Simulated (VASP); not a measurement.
# TaPtBr6 (Fm-3m) in VASP: a series of runs

TaPtBr6 is run at these levels: PBE; tasks: single point, relaxation of cell and atoms.

All numbers are computed with VASP 6.6.1; they aren't measurements. Logs are shortened: lines on timing, memory, paths and dates and some standing lists are left out, and cuts for length are marked.

**1. The cell of the first run**

The structure is cubic, space group Fm-3m (No. 225). The conventional cell has a = 10.642 Å, b = 10.642 Å, c = 10.642 Å, α = 90.00°, β = 90.00°, γ = 90.00°. Within 3.6 Å of Ta (site symmetry m-3m) lie 6 Br at 2.71 Å. Pt (site symmetry m-3m) has 6 Br at 2.61 Å within 3.4 Å. Br (site symmetry 4mm) has 1 Pt at 2.61 Å and 1 Ta at 2.71 Å within 3.4 Å.

The cell was generated, and may not be a known phase.

**2. Single point, PBE**

Input file INCAR:

```
SYSTEM = TaPtBr6
  ALGO = Normal
  EDIFF = 1E-6
  ENCUT = 520
  GGA = PE
  ISIF = 2
  ISMEAR = 0
  LASPH = .True.
  LCHARG = .False.
  LREAL = .False.
  LWAVE = .False.
  NBANDS = 42
  NELM = 100
  PREC = Accurate
  SIGMA = 0.1
```

Input file KPOINTS:

```
k-points
0
Gamma
  4 4 4
  0 0 0
```

Input file POSCAR:

```
TaPtBr6
1.0
    0.0000000000      5.3210830000      5.3210830000
    5.3210830000      0.0000000000      5.3210830000
    5.3210830000      5.3210830000      0.0000000000
Ta Pt Br
1 1 6
Direct
    0.5000000000      0.5000000000      0.5000000000
    0.0000000000      0.0000000000      0.0000000000
    0.2449100000      0.2449100000      0.7550900000
    0.7550900000      0.7550900000      0.2449100000
    0.7550900000      0.2449100000      0.2449100000
    0.2449100000      0.7550900000      0.7550900000
    0.2449100000      0.7550900000      0.2449100000
    0.7550900000      0.2449100000      0.7550900000
```

Potentials or basis: VASP PAW PBE potentials, release 64 (Ta_pv, Pt, Br).

On the command line:

```sh
> cat potpaw_PBE.64/Ta_pv/POTCAR potpaw_PBE.64/Pt/POTCAR potpaw_PBE.64/Br/POTCAR > POTCAR
> mpirun -np 1 vasp_std > vasp.out
```

OUTCAR:

```text
SYSTEM = TaPtBr6
   EDIFF = 1E-6
   ENCUT = 520
   GGA = PE
   ISIF = 2
   ISMEAR = 0
   LASPH = .True.
   LREAL = .False.
   NELM = 100
   PREC = Accurate

 ion  position               nearest neighbor table
   1  0.500  0.500  0.500-   3 2.71   4 2.71   5 2.71   6 2.71   7 2.71   8 2.71
   2  0.000  0.000  0.000-   3 2.61   4 2.61   5 2.61   6 2.61   7 2.61   8 2.61
   3  0.245  0.245  0.755-   2 2.61   1 2.71
   4  0.755  0.755  0.245-   2 2.61   1 2.71
   5  0.755  0.245  0.245-   2 2.61   1 2.71
   6  0.245  0.755  0.755-   2 2.61   1 2.71
   7  0.245  0.755  0.245-   2 2.61   1 2.71
   8  0.755  0.245  0.755-   2 2.61   1 2.71

  LATTYP: Found a face centered cubic cell.
 ALAT       =    10.6421660000

  Lattice vectors:

 A1 = (   0.0000000000,   5.3210830000,   5.3210830000)
 A2 = (   5.3210830000,   0.0000000000,   5.3210830000)
 A3 = (   5.3210830000,   5.3210830000,   0.0000000000)

Analysis of symmetry for initial positions (statically):
=====================================================================
 Subroutine PRICEL returns:
 Original cell was already a primitive cell.

 Routine SETGRP: Setting up the symmetry group for a
 face centered cubic supercell.

 Subroutine GETGRP returns: Found 48 space group operations
 (whereof 48 operations were pure point group operations)
 out of a pool of 48 trial point group operations.

The static configuration has the point symmetry O_h .

Analysis of symmetry for dynamics (positions and initial velocities):
=====================================================================
 Subroutine PRICEL returns:
 Original cell was already a primitive cell.

 Routine SETGRP: Setting up the symmetry group for a
 face centered cubic supercell.

 Subroutine GETGRP returns: Found 48 space group operations
 (whereof 48 operations were pure point group operations)
 out of a pool of 48 trial point group operations.

The dynamic configuration has the point symmetry O_h .

 Subroutine INISYM returns: Found 48 space group operations
 (whereof 48 operations are pure point group operations),
 and found     1 'primitive' translations

----------------------------------------------------------------------------------------

                                     Primitive cell

  volume of cell :     301.3215

  direct lattice vectors                    reciprocal lattice vectors
     0.000000000  5.321083000  5.321083000    -0.093965834  0.093965834  0.093965834
     5.321083000  0.000000000  5.321083000     0.093965834 -0.093965834  0.093965834
     5.321083000  5.321083000  0.000000000     0.093965834  0.093965834 -0.093965834

  length of vectors
     7.525147745  7.525147745  7.525147745     0.162753598  0.162753598  0.162753598

  position of ions in fractional coordinates (direct lattice)
     0.500000000  0.500000000  0.500000000
     0.000000000  0.000000000  0.000000000
     0.244910000  0.244910000  0.755090000
     0.755090000  0.755090000  0.244910000
     0.755090000  0.244910000  0.244910000
     0.244910000  0.755090000  0.755090000
     0.244910000  0.755090000  0.244910000
     0.755090000  0.244910000  0.755090000

  ion indices of the primitive-cell ions
   primitive index   ion index
                 1           1
                 2           2
                 3           3
                 4           4
                 5           5
                 6           6
                 7           7
                 8           8

----------------------------------------------------------------------------------------

 KPOINTS: k-points

Automatic generation of k-mesh.
 Grid dimensions read from file:
 generate k-points for:    4    4    4

 Generating k-lattice:

  Cartesian coordinates                     Fractional coordinates (reciprocal lattice)
    -0.023491458  0.023491458  0.023491458     0.250000000  0.000000000  0.000000000
     0.023491458 -0.023491458  0.023491458     0.000000000  0.250000000  0.000000000
     0.023491458  0.023491458 -0.023491458     0.000000000  0.000000000  0.250000000

  Length of vectors
     0.040688400  0.040688400  0.040688400

  Shift w.r.t. Gamma in fractional coordinates (k-lattice)
     0.000000000  0.000000000  0.000000000

 Subroutine IBZKPT returns following result:
 ===========================================

 Found      8 irreducible k-points:

 Following reciprocal coordinates:
            Coordinates               Weight
  0.000000  0.000000  0.000000      1.000000
  0.250000  0.000000  0.000000      8.000000
  0.500000  0.000000  0.000000      4.000000
  0.250000  0.250000  0.000000      6.000000
  0.500000  0.250000  0.000000     24.000000
 -0.250000  0.250000  0.000000     12.000000
  0.500000  0.500000  0.000000      3.000000
 -0.250000  0.500000  0.250000      6.000000
   k-points           NKPTS =      8   k-points in BZ     NKDIM =      8   number of bands    NBANDS=     42
   number of dos      NEDOS =    301   number of ions     NIONS =      8
   total plane-waves  NPLWV = 175616
   dimension x,y,z NGX =    56 NGY =   56 NGZ =   56
   dimension x,y,z NGXF=   112 NGYF=  112 NGZF=  112
   ions per type =               1   1   6
   NGX,Y,Z   is equivalent  to a cutoff of  12.37, 12.37, 12.37 a.u.
   NGXF,Y,Z  is equivalent  to a cutoff of  24.74, 24.74, 24.74 a.u.
 SYSTEM =  TaPtBr6
   PREC   = accura    normal or accurate (medium, high low for compatibility)
   ISTART =      0    job   : 0-new  1-cont  2-samecut
   ICHARG =      2    charge: 1-file 2-atom 10-const
   ISPIN  =      1    spin polarized calculation?
   LNONCOLLINEAR =      F non collinear calculations
   LSORBIT =      F    spin-orbit coupling
   LASPH  =      T    aspherical Exc in radial PAW
   ENCUT  =  520.0 eV  38.22 Ry    6.18 a.u.  13.99 13.99 13.99*2*pi/ulx,y,z
   NELM   =    100;   NELMIN=  2; NELMDL= -5     # of ELM steps
   EDIFF  = 0.1E-05   stopping-criterion for ELM
   LREAL  =      F    real-space projection
   EDIFFG = 0.1E-04   stopping-criterion for IOM
   NSW    =      0    number of steps for IOM
   IBRION =     -1    ionic relax: 0-MD 1-quasi-New 2-CG
   NFREE  =      0    steps in history (QN), initial steepest desc. (CG)
   ISIF   =      2    stress and relaxation
   ISYM   =      2    0-nonsym 1-usesym 2-fastsym
   POTIM  = 0.5000    time-step for ionic-motion
   TEBEG  =    0.0;   TEEND  =   0.0 temperature during run
   PSTRESS=    0.0 pullay stress
   NELECT =      63.0000    total number of electrons
   NUPDOWN=      -1.0000    fix difference up-down
   EMIN   =  10.00;   EMAX   =-10.00  energy-range for DOS
   EFERMI =   0.00;   METHOD = LEGACY
   ISMEAR =     0;   SIGMA  =   0.10  broadening in eV -4-tet -1-fermi 0-gaus
   EFERMI_NEDOS =   21; number of points for ismear=-14 and -15
   IALGO  =     38    algorithm
   IMIX   =      4    mixing-type and parameters
     AMIX     =   0.40;   BMIX     =  1.00
     AMIX_MAG =   1.60;   BMIX_MAG =  1.00
  volume/ion in A,a.u.               =      37.67       254.18
  Fermi-wavevector in a.u.,A,eV,Ry     =   0.971654  1.836160 12.845417  0.944112
  Thomas-Fermi vector in A             =   2.101889
   LORBIT       =      0    0 simple, 1 ext, 2 COOP (PROOUT), +10 PAW based schemes
   GGA     = PE    functional components
   LHFCALC =     F    Hartree Fock is set to
   AEXX    =    0.0000 exact exchange contribution
   IVDW    =     0    specifies the selected vdW correction
   LEPSILON=     F    determine dielectric tensor
   LRPA    =     F    only Hartree local field effects (RPA)
 non-spin polarized calculation
 Gauss-broadening in eV      SIGMA  =   0.10
  energy-cutoff  :      520.00
  volume of cell :      301.32
 maximum number of plane-waves:      8144
   NGX = 27   NGY = 27   NGZ = 27

 number of electron      62.9999993 magnetization

 Free energy of the ion-electron system (eV)
  ---------------------------------------------------
  ext. energy  EPLUGINS =         0.00000000
  ---------------------------------------------------
  free energy    TOTEN  =       -30.06783693 eV

  energy without entropy =      -30.03460614  energy(sigma->0) =      -30.05122154

 E-fermi :  -0.1597     XC(G=0):  -7.3355

 val. band max:       -0.1768144404   @ k =   0.2500   0.0000   0.0000
 cond. band min:       0.4849194832   @ k =   0.5000   0.0000   0.0000
 fundamental gap:      0.6617339236
 Fermi energy:        -0.1597442363

 k-point     1 :       0.0000    0.0000    0.0000
  band No.  band energies     occupation
      1     -36.5430      2.00000
      2     -36.5430      2.00000
      3     -36.5430      2.00000
      4     -15.2158      2.00000
      5     -14.6084      2.00000
      6     -14.6084      2.00000
[... 34 lines left out ...]
     41       5.5497      0.00000
     42       5.5497      0.00000

 k-point     2 :       0.2500    0.0000    0.0000
  band No.  band energies     occupation
      1     -36.5430      2.00000
      2     -36.5430      2.00000
      3     -36.5430      2.00000
      4     -15.1376      2.00000
      5     -14.7076      2.00000
      6     -14.6116      2.00000
[... 34 lines left out ...]
     41       5.8552      0.00000
     42       6.5817      0.00000

 k-point     3 :       0.5000    0.0000    0.0000
  band No.  band energies     occupation
      1     -36.5430      2.00000
      2     -36.5430      2.00000
      3     -36.5430      2.00000
      4     -14.9639      2.00000
      5     -14.9021      2.00000
      6     -14.6144      2.00000
[... 177 lines left out ...]
      4     -15.0249      2.00000
      5     -14.7892      2.00000
      6     -14.6218      2.00000
[... 34 lines left out ...]
     41       6.5539      0.00000
     42       6.5539      0.00000

 k-point     8 :      -0.2500    0.5000    0.2500
  band No.  band energies     occupation
      1     -36.5430      2.00000
      2     -36.5430      2.00000
      3     -36.5430      2.00000
      4     -14.9608      2.00000
      5     -14.8749      2.00000
      6     -14.6184      2.00000
[... 34 lines left out ...]
     41       6.7183      0.00000
     42       6.8671      0.00000

------------------------ aborting loop because EDIFF is reached ----------------------------------------

  FORCE on cell =-STRESS in cart. coord.  units (eV):
  Direction    XX          YY          ZZ          XY          YZ          ZX
  --------------------------------------------------------------------------------------
  -------------------------------------------------------------------------------------
  Total       -5.0462735     -5.0462735     -5.0462735      0.0000000     -0.0000000      0.0000000
  in kB      -26.8318907    -26.8318907    -26.8318907      0.0000000     -0.0000000      0.0000000
  external PRESSURE =     -26.8318907 kB  Pullay stress =       0.0000000 kB

 VOLUME and BASIS-vectors are now :
 -----------------------------------------------------------------------------
  energy-cutoff  :      520.00
  volume of cell :      301.32
      direct lattice vectors                 reciprocal lattice vectors
     0.000000000  5.321083000  5.321083000    -0.093965834  0.093965834  0.093965834
     5.321083000  0.000000000  5.321083000     0.093965834 -0.093965834  0.093965834
     5.321083000  5.321083000  0.000000000     0.093965834  0.093965834 -0.093965834

 POSITION                                       TOTAL-FORCE (eV/Angst)
 -----------------------------------------------------------------------------------
      5.32108      5.32108      5.32108        -0.000000      0.000000      0.000000
      0.00000      0.00000      0.00000        -0.000000     -0.000000      0.000000
      5.32108      5.32108      2.60637        -0.000000      0.000000      1.621681
      5.32108      5.32108      8.03579        -0.000000      0.000000     -1.621681
      2.60637      5.32108      5.32108         1.621681      0.000000      0.000000
      8.03579      5.32108      5.32108        -1.621681      0.000000      0.000000
      5.32108      2.60637      5.32108        -0.000000      1.621681      0.000000
      5.32108      8.03579      5.32108        -0.000000     -1.621681      0.000000
 -----------------------------------------------------------------------------------
    total drift:                                0.000000      0.000000      0.000000

  FREE ENERGIE OF THE ION-ELECTRON SYSTEM (eV)
  ---------------------------------------------------
  free  energy   TOTEN  =       -30.0678369339 eV

  energy  without entropy=      -30.0346061392  energy(sigma->0) =      -30.05122154
```

Wall time 86 s (1 thread of AMD EPYC 9R45 (Zen 5), shared host); peak memory 0.43 GiB.

Results:

| Property | Result |
| --- | --- |
| Free energy | -30.0678 eV |
| Pressure | -2.7 GPa |
| Largest force | 1.622 eV/Å |
| Band gap on the k mesh | zero (an odd number of electrons rules out a gap without spin polarisation) |

Forces on the atoms (eV/Å):
```
Ta   0.000  0.000  0.000
Pt   0.000  0.000  0.000
Br   0.000  0.000  1.622
Br   0.000  0.000 -1.622
Br   1.622  0.000  0.000
Br  -1.622  0.000  0.000
Br   0.000  1.622  0.000
Br   0.000 -1.622  0.000
```

Caveat: spin-orbit coupling is left out, which moves the levels of the heavy elements; an odd number of electrons without spin polarisation forces a metal; a magnetic or distorted state may lie lower.

(Continued in part 2 of 2.)

The gap in the log of VASP goes by the Fermi energy; the results here count the filled bands.